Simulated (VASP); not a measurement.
Write the native input for VASP 6.6.1 that does the following.

* Task: single point
* Functional: PBEsol
* Potentials or basis: VASP PAW PBE potentials, release 64 (In_d)
* Cutoff: 500 eV
* k mesh: 11 × 11 × 11
* Occupations: methfessel-paxton, width 0.05 eV
* Spin: no spin polarisation
* Dipole correction: no
* Further INCAR settings: ALGO = Normal; EDIFF = 1e-06; NBANDS = 12

The structure of In lies in POSCAR:

```
In
1.0
   -1.6279210611      1.6279210611      2.4069713593
    1.6279210611     -1.6279210611      2.4069713593
    1.6279210611      1.6279210611     -2.4069713593
In
1
Direct
    0.0000000000      0.0000000000      0.0000000000
```

These files were run (other wordings do the same):

INCAR

```
SYSTEM = In
PREC = Accurate ; ENCUT = 500
EDIFF = 1E-6 ; ISMEAR = 1
SIGMA = 0.05 ; LREAL = .False.
LASPH = .True. ; NELM = 120
ALGO = Normal ; ISIF = 2
LWAVE = .False. ; LCHARG = .True.
GGA = PS ; LELF = .True.
LVHAR = .True. ; NBANDS = 12
GGA_COMPAT = .False.
```

KPOINTS

```
Automatic mesh
0
Gamma
  11 11 11
  0 0 0
```

Potentials or basis: VASP PAW PBE potentials, release 64 (In_d).

Launch:

```sh
$ cat potpaw_PBE.64/In_d/POTCAR > POTCAR
$ mpirun -np 1 vasp_std > vasp.out
```

Results of the run:

The pressure is 0.0 GPa. The band gap on the k mesh is zero (an odd number of electrons rules out a gap without spin polarisation).

Caveat: the PAW data sets were made with another functional, which shifts forces and pressure a little; spin-orbit coupling is left out, which moves the levels of the heavy elements.

Wall time 24 s on 1 thread of Intel Xeon 8481C, on a shared host, peak memory 0.16 GiB.
